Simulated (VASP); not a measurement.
# HfBr3F2 (P6mm) in VASP: single point with PBE

Aim: the single point of HfBr3F2 with PBE.

Program: VASP 6.6.1. These are calculated values, not measurements. Logs are shortened: lines on timing, memory, paths and dates and some standing lists are left out, and cuts for length are marked.

### 1 The cell of the first run

The structure is hexagonal, space group P6mm (No. 183). The conventional cell has a = 5.353 Å, b = 5.353 Å, c = 5.272 Å, α = 90.00°, β = 90.00°, γ = 120.00°. Within 4.0 Å of Hf (site symmetry 6mm) lie 6 Br at 3.02 Å and 6 F at 3.27 Å. Within 3.5 Å of Br (site symmetry 2mm) lie 4 Br at 2.68 Å and 4 F at 2.92 to 3.20 Å and 2 Hf at 3.02 Å. F (site symmetry 3m) has 6 Br at 2.92 to 3.20 Å and 3 F at 3.09 Å and 3 Hf at 3.27 Å within 3.8 Å.

The cell was generated, and may not be a known phase.

### 2 Single point, PBE

Input file INCAR:

```
SYSTEM = HfBr3F2
  ALGO = Normal
  EDIFF = 1E-6
  ENCUT = 600
  GGA = PE
  GGA_COMPAT = .FALSE.
  ISIF = 2
  ISMEAR = 0
  LASPH = .TRUE.
  LCHARG = .FALSE.
  LREAL = .FALSE.
  LWAVE = .FALSE.
  NBANDS = 32
  NELM = 120
  PREC = Accurate
  SIGMA = 0.2
```

Input file KPOINTS:

```
k-points
0
G
  3 3 4
  0 0 0
```

Input file POSCAR:

```
HfBr3F2
1.0
    5.3531760737     -0.0000000025      0.0000000000
   -2.6765880346      4.6359864720      0.0000000000
    0.0000000000      0.0000000000      5.2721101969
Hf Br F
1 3 2
Direct
    0.0000000000      0.0000000000      0.2600021734
    0.0000000000      0.5000000000      0.9943903680
    0.5000000000      0.0000000000      0.9943903680
    0.5000000000      0.5000000000      0.9943903680
    0.6666666667      0.3333333333      0.4634108163
    0.3333333333      0.6666666667      0.4634108163
```

Potentials or basis: VASP PAW PBE potentials, release 64 (Hf_pv, Br, F).

Launch:

```
cat potpaw_PBE.64/Hf_pv/POTCAR potpaw_PBE.64/Br/POTCAR potpaw_PBE.64/F/POTCAR > POTCAR
mpirun -np 1 vasp_std > vasp.out
```

OUTCAR:

```text
SYSTEM = HfBr3F2
   EDIFF = 1E-6
   ENCUT = 600
   GGA = PE
   ISIF = 2
   ISMEAR = 0
   LASPH = .TRUE.
   LREAL = .FALSE.
   NELM = 120
   PREC = Accurate

 ion  position               nearest neighbor table
   1  0.000  0.000  0.260-   2 3.02   2 3.02   3 3.02   3 3.02   4 3.02   4 3.02
   2  0.000  0.500  0.994-   4 2.68   4 2.68   3 2.68   3 2.68   1 3.02   1 3.02
   3  0.500  0.000  0.994-   4 2.68   4 2.68   2 2.68   2 2.68   1 3.02   1 3.02
   4  0.500  0.500  0.994-   3 2.68   3 2.68   2 2.68   2 2.68   1 3.02   1 3.02
   5  0.667  0.333  0.463-
   6  0.333  0.667  0.463-

  LATTYP: Found a hexagonal cell.
 ALAT       =     5.3531760737
 C/A-ratio  =     0.9848564897

  Lattice vectors:

 A1 = (   5.3531760737,  -0.0000000025,   0.0000000000)
 A2 = (  -2.6765880346,   4.6359864720,   0.0000000000)
 A3 = (   0.0000000000,   0.0000000000,   5.2721101969)

Analysis of symmetry for initial positions (statically):
=====================================================================
 Subroutine PRICEL returns:
 Original cell was already a primitive cell.

 Routine SETGRP: Setting up the symmetry group for a
 hexagonal supercell.

 Subroutine GETGRP returns: Found 12 space group operations
 (whereof 12 operations were pure point group operations)
 out of a pool of 24 trial point group operations.

The static configuration has the point symmetry C_6v.

Analysis of symmetry for dynamics (positions and initial velocities):
=====================================================================
 Subroutine PRICEL returns:
 Original cell was already a primitive cell.

 Routine SETGRP: Setting up the symmetry group for a
 hexagonal supercell.

 Subroutine GETGRP returns: Found 12 space group operations
 (whereof 12 operations were pure point group operations)
 out of a pool of 24 trial point group operations.

The dynamic configuration has the point symmetry C_6v.

 Subroutine INISYM returns: Found 12 space group operations
 (whereof 12 operations are pure point group operations),
 and found     1 'primitive' translations

----------------------------------------------------------------------------------------

                                     Primitive cell

  volume of cell :     130.8393

  direct lattice vectors                    reciprocal lattice vectors
     5.353176074 -0.000000003  0.000000000     0.186804990  0.107851911  0.000000000
    -2.676588035  4.635986472  0.000000000     0.000000000  0.215703822  0.000000000
     0.000000000  0.000000000  5.272110197     0.000000000  0.000000000  0.189677371

  length of vectors
     5.353176074  5.353176074  5.272110197     0.215703822  0.215703822  0.189677371

  position of ions in fractional coordinates (direct lattice)
     0.000000000  0.000000000  0.260002173
     1.000000000  0.500000000  0.994390368
     0.500000000  0.000000000  0.994390368
     0.500000000  0.500000000  0.994390368
     0.666666667  0.333333333  0.463410816
     0.333333333  0.666666667  0.463410816

  ion indices of the primitive-cell ions
   primitive index   ion index
                 1           1
                 2           2
                 3           3
                 4           4
                 5           5
                 6           6

----------------------------------------------------------------------------------------

 KPOINTS: k-points

Automatic generation of k-mesh.
 Grid dimensions read from file:
 generate k-points for:    3    3    4

 Generating k-lattice:

  Cartesian coordinates                     Fractional coordinates (reciprocal lattice)
     0.062268330  0.035950637  0.000000000     0.333333333 -0.000000000  0.000000000
     0.000000000  0.071901274  0.000000000     0.000000000  0.333333333  0.000000000
     0.000000000  0.000000000  0.047419343     0.000000000  0.000000000  0.250000000

  Length of vectors
     0.071901274  0.071901274  0.047419343

  Shift w.r.t. Gamma in fractional coordinates (k-lattice)
     0.000000000  0.000000000  0.000000000

 Subroutine IBZKPT returns following result:
 ===========================================

 Found      9 irreducible k-points:

 Following reciprocal coordinates:
            Coordinates               Weight
  0.000000  0.000000  0.000000      1.000000
  0.333333 -0.000000  0.000000      6.000000
  0.333333  0.333333  0.000000      2.000000
  0.000000  0.000000  0.250000      2.000000
  0.333333 -0.000000  0.250000     12.000000
  0.333333  0.333333  0.250000      4.000000
  0.000000  0.000000  0.500000      1.000000
  0.333333 -0.000000  0.500000      6.000000
  0.333333  0.333333  0.500000      2.000000
   k-points           NKPTS =      9   k-points in BZ     NKDIM =      9   number of bands    NBANDS=     32
   number of dos      NEDOS =    301   number of ions     NIONS =      6
   total plane-waves  NPLWV =  96768
   dimension x,y,z NGX =    48 NGY =   48 NGZ =   42
   dimension x,y,z NGXF=    96 NGYF=   96 NGZF=   84
   ions per type =               1   3   2
   NGX,Y,Z   is equivalent  to a cutoff of  14.91, 14.91, 13.24 a.u.
   NGXF,Y,Z  is equivalent  to a cutoff of  29.81, 29.81, 26.49 a.u.
 SYSTEM =  HfBr3F2
   PREC   = accura    normal or accurate (medium, high low for compatibility)
   ISTART =      0    job   : 0-new  1-cont  2-samecut
   ICHARG =      2    charge: 1-file 2-atom 10-const
   ISPIN  =      1    spin polarized calculation?
   LNONCOLLINEAR =      F non collinear calculations
   LSORBIT =      F    spin-orbit coupling
   LASPH  =      T    aspherical Exc in radial PAW
   ENCUT  =  600.0 eV  44.10 Ry    6.64 a.u.  10.69 10.69 10.53*2*pi/ulx,y,z
   NELM   =    120;   NELMIN=  2; NELMDL= -5     # of ELM steps
   EDIFF  = 0.1E-05   stopping-criterion for ELM
   LREAL  =      F    real-space projection
   EDIFFG = 0.1E-04   stopping-criterion for IOM
   NSW    =      0    number of steps for IOM
   IBRION =     -1    ionic relax: 0-MD 1-quasi-New 2-CG
   NFREE  =      0    steps in history (QN), initial steepest desc. (CG)
   ISIF   =      2    stress and relaxation
   ISYM   =      2    0-nonsym 1-usesym 2-fastsym
   POTIM  = 0.5000    time-step for ionic-motion
   TEBEG  =    0.0;   TEEND  =   0.0 temperature during run
   PSTRESS=    0.0 pullay stress
   NELECT =      45.0000    total number of electrons
   NUPDOWN=      -1.0000    fix difference up-down
   EMIN   =  10.00;   EMAX   =-10.00  energy-range for DOS
   EFERMI =   0.00;   METHOD = LEGACY
   ISMEAR =     0;   SIGMA  =   0.20  broadening in eV -4-tet -1-fermi 0-gaus
   EFERMI_NEDOS =   21; number of points for ismear=-14 and -15
   IALGO  =     38    algorithm
   IMIX   =      4    mixing-type and parameters
     AMIX     =   0.40;   BMIX     =  1.00
     AMIX_MAG =   1.60;   BMIX_MAG =  1.00
  volume/ion in A,a.u.               =      21.81       147.16
  Fermi-wavevector in a.u.,A,eV,Ry     =   1.147008  2.167530 17.900183  1.315626
  Thomas-Fermi vector in A             =   2.283689
   LORBIT       =      0    0 simple, 1 ext, 2 COOP (PROOUT), +10 PAW based schemes
   GGA     = PE    functional components
   LHFCALC =     F    Hartree Fock is set to
   AEXX    =    0.0000 exact exchange contribution
   IVDW    =     0    specifies the selected vdW correction
   LEPSILON=     F    determine dielectric tensor
   LRPA    =     F    only Hartree local field effects (RPA)
 non-spin polarized calculation
 Gauss-broadening in eV      SIGMA  =   0.20
  energy-cutoff  :      600.00
  volume of cell :      130.84
 maximum number of plane-waves:      4389
 NGX is ok and might be reduce to    48

 number of electron      44.9999995 magnetization

 Free energy of the ion-electron system (eV)
  ---------------------------------------------------
  ext. energy  EPLUGINS =         0.00000000
  ---------------------------------------------------
  free energy    TOTEN  =       -19.11497298 eV

  energy without entropy =      -19.05079778  energy(sigma->0) =      -19.08288538

 E-fermi :   2.3714     XC(G=0):  -9.1981

 val. band max:        2.3630503496   @ k =   0.3333  -0.0000   0.2500
 cond. band min:       2.6181453619   @ k =   0.3333   0.3333   0.0000
 fundamental gap:      0.2550950124
 Fermi energy:         2.3714214338

 k-point     1 :       0.0000    0.0000    0.0000
  band No.  band energies     occupation
      1     -31.2176      2.00000
      2     -31.2176      2.00000
      3     -31.0953      2.00000
      4     -17.9492      2.00000
      5     -17.7244      2.00000
      6     -15.5684      2.00000
[... 24 lines left out ...]
     31       9.0397      0.00000
     32       9.0397      0.00000

 k-point     2 :       0.3333   -0.0000    0.0000
  band No.  band energies     occupation
      1     -31.2190      2.00000
      2     -31.2180      2.00000
      3     -31.0951      2.00000
      4     -17.8940      2.00000
      5     -17.7683      2.00000
      6     -15.1041      2.00000
[... 24 lines left out ...]
     31       8.3658      0.00000
     32      10.0569      0.00000

 k-point     3 :       0.3333    0.3333    0.0000
  band No.  band energies     occupation
      1     -31.2190      2.00000
      2     -31.2190      2.00000
      3     -31.0949      2.00000
      4     -17.8285      2.00000
      5     -17.8285      2.00000
      6     -14.3683      2.00000
[... 24 lines left out ...]
     31       8.7452      0.00000
     32       9.0664      0.00000

 k-point     4 :       0.0000    0.0000    0.2500
  band No.  band energies     occupation
      1     -31.2176      2.00000
      2     -31.2176      2.00000
      3     -31.0956      2.00000
      4     -17.9302      2.00000
      5     -17.7230      2.00000
      6     -15.6046      2.00000
[... 24 lines left out ...]
     31       8.6370      0.00000
     32       8.6370      0.00000

 k-point     5 :       0.3333   -0.0000    0.2500
  band No.  band energies     occupation
      1     -31.2190      2.00000
      2     -31.2180      2.00000
      3     -31.0953      2.00000
      4     -17.8809      2.00000
      5     -17.7647      2.00000
      6     -15.1322      2.00000
[... 24 lines left out ...]
     31       8.9805      0.00000
     32       9.6255      0.00000

 k-point     6 :       0.3333    0.3333    0.2500
  band No.  band energies     occupation
      1     -31.2189      2.00000
      2     -31.2189      2.00000
      3     -31.0952      2.00000
      4     -17.8210      2.00000
      5     -17.8210      2.00000
      6     -14.3873      2.00000
[... 24 lines left out ...]
     31       9.1373      0.00000
     32       9.1373      0.00000

 k-point     7 :       0.0000    0.0000    0.5000
  band No.  band energies     occupation
      1     -31.2176      2.00000
      2     -31.2176      2.00000
      3     -31.0958      2.00000
      4     -17.9106      2.00000
      5     -17.7217      2.00000
      6     -15.6413      2.00000
[... 24 lines left out ...]
     31       8.3245      0.00000
     32       8.3245      0.00000

 k-point     8 :       0.3333   -0.0000    0.5000
  band No.  band energies     occupation
      1     -31.2190      2.00000
      2     -31.2180      2.00000
      3     -31.0955      2.00000
      4     -17.8677      2.00000
      5     -17.7610      2.00000
      6     -15.1605      2.00000
[... 24 lines left out ...]
     31       9.3260      0.00000
     32       9.3945      0.00000

 k-point     9 :       0.3333    0.3333    0.5000
  band No.  band energies     occupation
      1     -31.2189      2.00000
      2     -31.2189      2.00000
      3     -31.0954      2.00000
      4     -17.8135      2.00000
      5     -17.8135      2.00000
      6     -14.4062      2.00000
[... 24 lines left out ...]
     31       9.6344      0.00000
     32       9.6344      0.00000

------------------------ aborting loop because EDIFF is reached ----------------------------------------

  FORCE on cell =-STRESS in cart. coord.  units (eV):
  Direction    XX          YY          ZZ          XY          YZ          ZX
  --------------------------------------------------------------------------------------
  -------------------------------------------------------------------------------------
  Total       -0.1729462     -0.1729462      0.3310100     -0.0000000      0.0000000      0.0000000
  in kB       -2.1177931     -2.1177931      4.0533446     -0.0000000      0.0000000      0.0000000
  external PRESSURE =      -0.0607472 kB  Pullay stress =       0.0000000 kB

 VOLUME and BASIS-vectors are now :
 -----------------------------------------------------------------------------
  energy-cutoff  :      600.00
  volume of cell :      130.84
      direct lattice vectors                 reciprocal lattice vectors
     5.353176074 -0.000000003  0.000000000     0.186804990  0.107851911  0.000000000
    -2.676588035  4.635986472  0.000000000     0.000000000  0.215703822  0.000000000
     0.000000000  0.000000000  5.272110197     0.000000000  0.000000000  0.189677371

 POSITION                                       TOTAL-FORCE (eV/Angst)
 -----------------------------------------------------------------------------------
      0.00000      0.00000      1.37076         0.000000      0.000000     -0.057009
     -1.33829      2.31799      5.24254         0.000000      0.000000      0.021005
      2.67659     -0.00000      5.24254         0.000000     -0.000000      0.021005
      1.33829      2.31799      5.24254         0.000000     -0.000000      0.021005
      2.67659      1.54533      2.44315        -0.000000     -0.000000     -0.003003
      0.00000      3.09066      2.44315         0.000000      0.000000     -0.003003
 -----------------------------------------------------------------------------------
    total drift:                               -0.000000     -0.000000     -0.000222

  FREE ENERGIE OF THE ION-ELECTRON SYSTEM (eV)
  ---------------------------------------------------
  free  energy   TOTEN  =       -19.1149729839 eV

  energy  without entropy=      -19.0507977778  energy(sigma->0) =      -19.08288538
```

Wall time 75 s (1 thread of Intel Xeon (Emerald Rapids), shared host); peak memory 0.32 GiB.

What came out:

```
Free energy            : -19.1150 eV
Pressure               : 0.0 GPa
Largest force          : 0.057 eV/Å
Band gap on the k mesh : zero (an odd number of electrons rules out a gap without spin polarisation)
```

Forces on the atoms (eV/Å):
```
Hf   0.000  0.000 -0.057
Br   0.000  0.000  0.021
Br   0.000  0.000  0.021
Br   0.000  0.000  0.021
F    0.000  0.000 -0.003
F    0.000  0.000 -0.003
```

Stress tensor (GPa, compression positive):
```
-0.21  0.00  0.00
 0.00 -0.21  0.00
 0.00  0.00  0.41
```

Caveat: the k points lie up to 0.45 Å⁻¹ apart, too coarse for converged energies and pressures of a metal; spin-orbit coupling is left out, which moves the levels of the heavy elements; an odd number of electrons without spin polarisation forces a metal; a magnetic or distorted state may lie lower.

The gap in the log of VASP goes by the Fermi energy; the results here count the filled bands.